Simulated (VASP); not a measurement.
# HfN (Fm-3m) in VASP: a series of runs

HfN is run at these levels: PBE; tasks: single point, relaxation of cell and atoms.

All numbers are computed with VASP 6.6.1; they aren't measurements. Logs are shortened: lines on timing, memory, paths and dates and some standing lists are left out, and cuts for length are marked.

## 1. The cell of the first run

Symmetry: Fm-3m, No. 225, cubic system. Conventional cell: a = 4.567 Å, b = 4.567 Å, c = 4.567 Å, α = 90.00°, β = 90.00°, γ = 90.00°. Hf (site symmetry m-3m) has 6 N at 2.28 Å within 3.0 Å. Within 3.0 Å of N (site symmetry m-3m) lie 6 Hf at 2.28 Å.

## 2. Single point, PBE

INCAR

```
ALGO = Normal
EDIFF = 1E-6
ENCUT = 600
GGA = PE
GGA_COMPAT = F
ISIF = 2
ISMEAR = -1
LASPH = T
LCHARG = F
LREAL = F
LWAVE = F
NBANDS = 14
NELM = 120
PREC = Accurate
SIGMA = 0.15
```

KPOINTS

```
k-points
0
Gamma
  16 16 16
```

POSCAR

```
HfN
1.0
    0.0000000000      2.2832649688      2.2832649688
    2.2832649688      0.0000000000      2.2832649688
    2.2832649688      2.2832649688      0.0000000000
Hf N
1 1
Direct
    0.0000000000      0.0000000000      0.0000000000
    0.5000000000      0.5000000000      0.5000000000
```

Potentials or basis: VASP PAW PBE potentials, release 64 (Hf_pv, N).

The run is started by

```bash
$ cat potpaw_PBE.64/Hf_pv/POTCAR potpaw_PBE.64/N/POTCAR > POTCAR
$ mpirun -np 1 vasp_std > vasp.out
```

OUTCAR:

```text
EDIFF = 1E-6
   ENCUT = 600
   GGA = PE
   ISIF = 2
   ISMEAR = -1
   LASPH = T
   LREAL = F
   NELM = 120
   PREC = Accurate

 ion  position               nearest neighbor table
   1  0.000  0.000  0.000-   2 2.28   2 2.28   2 2.28   2 2.28   2 2.28   2 2.28
   2  0.500  0.500  0.500-   1 2.28   1 2.28   1 2.28   1 2.28   1 2.28   1 2.28

  LATTYP: Found a face centered cubic cell.
 ALAT       =     4.5665299376

  Lattice vectors:

 A1 = (   0.0000000000,   2.2832649688,   2.2832649688)
 A2 = (   2.2832649688,   0.0000000000,   2.2832649688)
 A3 = (   2.2832649688,   2.2832649688,   0.0000000000)

Analysis of symmetry for initial positions (statically):
=====================================================================
 Subroutine PRICEL returns:
 Original cell was already a primitive cell.

 Routine SETGRP: Setting up the symmetry group for a
 face centered cubic supercell.

 Subroutine GETGRP returns: Found 48 space group operations
 (whereof 48 operations were pure point group operations)
 out of a pool of 48 trial point group operations.

The static configuration has the point symmetry O_h .

Analysis of symmetry for dynamics (positions and initial velocities):
=====================================================================
 Subroutine PRICEL returns:
 Original cell was already a primitive cell.

 Routine SETGRP: Setting up the symmetry group for a
 face centered cubic supercell.

 Subroutine GETGRP returns: Found 48 space group operations
 (whereof 48 operations were pure point group operations)
 out of a pool of 48 trial point group operations.

The dynamic configuration has the point symmetry O_h .

 Subroutine INISYM returns: Found 48 space group operations
 (whereof 48 operations are pure point group operations),
 and found     1 'primitive' translations

----------------------------------------------------------------------------------------

                                     Primitive cell

  volume of cell :      23.8067

  direct lattice vectors                    reciprocal lattice vectors
     0.000000000  2.283264969  2.283264969    -0.218984659  0.218984659  0.218984659
     2.283264969  0.000000000  2.283264969     0.218984659 -0.218984659  0.218984659
     2.283264969  2.283264969  0.000000000     0.218984659  0.218984659 -0.218984659

[... 84 lines left out ...]
   LREAL  =      F    real-space projection
   EDIFFG = 0.1E-04   stopping-criterion for IOM
   NSW    =      0    number of steps for IOM
   IBRION =     -1    ionic relax: 0-MD 1-quasi-New 2-CG
   NFREE  =      0    steps in history (QN), initial steepest desc. (CG)
   ISIF   =      2    stress and relaxation
   ISYM   =      2    0-nonsym 1-usesym 2-fastsym
   POTIM  = 0.5000    time-step for ionic-motion
   TEBEG  =    0.0;   TEEND  =   0.0 temperature during run
   PSTRESS=    0.0 pullay stress
   NELECT =      15.0000    total number of electrons
   NUPDOWN=      -1.0000    fix difference up-down
   EMIN   =  10.00;   EMAX   =-10.00  energy-range for DOS
   EFERMI =   0.00;   METHOD = LEGACY
   ISMEAR =    -1;   SIGMA  =   0.15  broadening in eV -4-tet -1-fermi 0-gaus
   EFERMI_NEDOS =   21; number of points for ismear=-14 and -15
   IALGO  =     38    algorithm
   IMIX   =      4    mixing-type and parameters
     AMIX     =   0.40;   BMIX     =  1.00
     AMIX_MAG =   1.60;   BMIX_MAG =  1.00
  volume/ion in A,a.u.               =      11.90        80.33
  Fermi-wavevector in a.u.,A,eV,Ry     =   1.403478  2.652189 26.800082  1.969750
  Thomas-Fermi vector in A             =   2.526136
   LORBIT       =      0    0 simple, 1 ext, 2 COOP (PROOUT), +10 PAW based schemes
   GGA     = PE    functional components
   LHFCALC =     F    Hartree Fock is set to
   AEXX    =    0.0000 exact exchange contribution
   IVDW    =     0    specifies the selected vdW correction
   LEPSILON=     F    determine dielectric tensor
   LRPA    =     F    only Hartree local field effects (RPA)
 non-spin polarized calculation
  energy-cutoff  :      600.00
  volume of cell :       23.81
 maximum number of plane-waves:       821
 NGX is ok and might be reduce to    28

 number of electron      14.9999999 magnetization

 Free energy of the ion-electron system (eV)
  ---------------------------------------------------
  ext. energy  EPLUGINS =         0.00000000
  ---------------------------------------------------
  free energy    TOTEN  =       -21.77457619 eV

  energy without entropy =      -21.72937413  energy(sigma->0) =      -21.75197516

 E-fermi :   8.1026     XC(G=0): -12.5647

 val. band max:        8.0999912784   @ k =  -0.1250   0.0625   0.0000
 cond. band min:       8.1036323189   @ k =   0.3750   0.1250   0.0000
 fundamental gap:      0.0036410406
 Fermi energy:         8.1026153141

 k-point     1 :       0.0000    0.0000    0.0000
  band No.  band energies     occupation
      1     -23.1755      2.00000
      2     -23.1755      2.00000
      3     -23.1755      2.00000
      4      -9.2199      2.00000
      5       5.1114      2.00000
      6       5.1114      2.00000
      7       5.1114      2.00000
      8       7.7717      1.80156
      9       7.7717      1.80156
     10       7.7717      1.80156
     11       9.5970      0.00009
     12       9.9929      0.00001
     13       9.9929      0.00001
     14      17.5881      0.00000
[... 377 lines left out ...]
      1     -23.2597      2.00000
      2     -23.1969      2.00000
      3     -23.1774      2.00000
      4      -9.0005      2.00000
      5       4.1116      2.00000
      6       4.4800      2.00000
      7       4.7764      2.00000
      8       7.9266      1.52758
      9       7.9398      1.49510
     10       8.3547      0.31408
     11       9.9681      0.00001
     12      10.7466      0.00000
     13      10.9811      0.00000
     14      18.3519      0.00000

 [... further k-points ...]
[... 5 lines left out ...]
  --------------------------------------------------------------------------------------
  -------------------------------------------------------------------------------------
  Total       -0.8030604     -0.8030604     -0.8030604      0.0000000     -0.0000000     -0.0000000
  in kB      -54.0455375    -54.0455375    -54.0455375      0.0000000     -0.0000000     -0.0000000
  external PRESSURE =     -54.0455375 kB  Pullay stress =       0.0000000 kB

 VOLUME and BASIS-vectors are now :
 -----------------------------------------------------------------------------
  energy-cutoff  :      600.00
  volume of cell :       23.81
      direct lattice vectors                 reciprocal lattice vectors
     0.000000000  2.283264969  2.283264969    -0.218984659  0.218984659  0.218984659
     2.283264969  0.000000000  2.283264969     0.218984659 -0.218984659  0.218984659
     2.283264969  2.283264969  0.000000000     0.218984659  0.218984659 -0.218984659

 POSITION                                       TOTAL-FORCE (eV/Angst)
 -----------------------------------------------------------------------------------
      0.00000      0.00000      0.00000         0.000000      0.000000      0.000000
      2.28326      2.28326      2.28326        -0.000000     -0.000000     -0.000000
 -----------------------------------------------------------------------------------
    total drift:                                0.000000      0.000000      0.000000

  FREE ENERGIE OF THE ION-ELECTRON SYSTEM (eV)
  ---------------------------------------------------
  free  energy   TOTEN  =       -21.7745761851 eV

  energy  without entropy=      -21.7293741330  energy(sigma->0) =      -21.75197516
```

stdout:

```text
POSCAR found type information on POSCAR HfN
 POSCAR found :  2 types and       2 ions
 scaLAPACK will be used
 LDA part: xc-table for (Slater+PW92), standard interpolation
 POSCAR, INCAR and KPOINTS ok, starting setup
 FFT: planning ... GRIDC
 FFT: planning ... GRID_SOFT
 FFT: planning ... GRID
 WAVECAR not read
 entering main loop
```

Wall time 54 s (1 thread of Intel Xeon (Emerald Rapids), shared host); peak memory 0.21 GiB.

What came out:

* Free energy: -21.7746 eV
* Pressure: -5.4 GPa
* Band gap on the k mesh: zero (an odd number of electrons rules out a gap without spin polarisation)

Caveat: the cell stands under tension; spin-orbit coupling is left out, which moves the levels of the heavy elements; an odd number of electrons without spin polarisation forces a metal; a magnetic or distorted state may lie lower.

## 3. Relaxation of cell and atoms, PBE, target pressure -3 GPa, at which the enthalpy is minimised

This run uses another cell than the first one, of 11.76 Å³/atom.

INCAR

```
PREC = Accurate ; ENCUT = 600
EDIFF = 1E-7 ; ISMEAR = -1
SIGMA = 0.15 ; LREAL = False
LASPH = True ; NELM = 120
ALGO = Normal ; ISIF = 3
LWAVE = False ; LCHARG = False
GGA = PE ; IBRION = 2
NSW = 80 ; EDIFFG = -0.001
PSTRESS = -30.0 ; GGA_COMPAT = False
NELMIN = 4
```

KPOINTS

```
regular mesh
0
Gamma
  16 16 16
```

POSCAR

```
HfN
1.0
    0.0000000000      2.2743602401      2.2743602401
    2.2743602401      0.0000000000      2.2743602401
    2.2743602401      2.2743602401      0.0000000000
Hf N
1 1
Direct
    0.0000000000      0.0000000000      0.0000000000
    0.5000000000      0.5000000000      0.5000000000
```

Potentials or basis: VASP PAW PBE potentials, release 64 (Hf_pv, N).

The run is started by

```bash
$ cat potpaw_PBE.64/Hf_pv/POTCAR potpaw_PBE.64/N/POTCAR > POTCAR
$ mpirun -np 1 vasp_std > vasp.out
```

Run time: 99 s. Hardware: 1 thread of Intel Xeon (Emerald Rapids), shared host; peak memory 0.2 GiB.

The run converged. Its results:

```yaml
Free_energy: -21.7801 eV
Relaxed_volume: 11.79 Å³/atom
Relaxed_cell: a = 3.219 Å, b = 3.219 Å, c = 3.219 Å, α = 60.00°, β = 60.00°, γ = 60.00°
Space_group_after_relaxing_to_0.1_Å: Fm-3m (No. 225)
Energy_change_on_relaxing_the_run_minimises_the_enthalpy: +0.4 meV/atom
Ionic_steps: 3
Pressure_after_relaxing: -3.0 GPa
Band_gap_on_the_k_mesh: zero (an odd number of electrons rules out a gap without spin polarisation)
```

Step by step:
```
step  energy change (eV)  largest force (eV/Å)  pressure (GPa)  volume (Å³)
   1              0.0000                0.0000           -2.43        23.53
   2              0.0028                0.0000           -3.97        23.67
   3              0.0009                0.0000           -2.99        23.58
```

Final structure:
```
Hf N
1.0
     0.00000    2.27599    2.27599
     2.27599    0.00000    2.27599
     2.27599    2.27599    0.00000
Hf N
1 1
Direct
  0.00000 0.00000 0.00000
  0.50000 0.50000 0.50000
```

Levels at points of the mesh, in eV from the Fermi level:
```
           k point  band 6  band 7  band 8  band 9  band 10  band 11
(0.00, 0.00, 0.00)   -3.00   -3.00   -0.34   -0.34    -0.34     1.58
(0.50, 0.00, 0.00)   -6.07   -6.07    3.17    3.59     3.59     4.31
(0.50, 0.50, 0.00)   -3.71   -3.68   -3.68    3.98     5.33     5.35
```

Caveat: the cell is relaxed towards a set pressure, so the run minimises the enthalpy, not the energy; spin-orbit coupling is left out, which moves the levels of the heavy elements; an odd number of electrons without spin polarisation forces a metal; a magnetic or distorted state may lie lower.
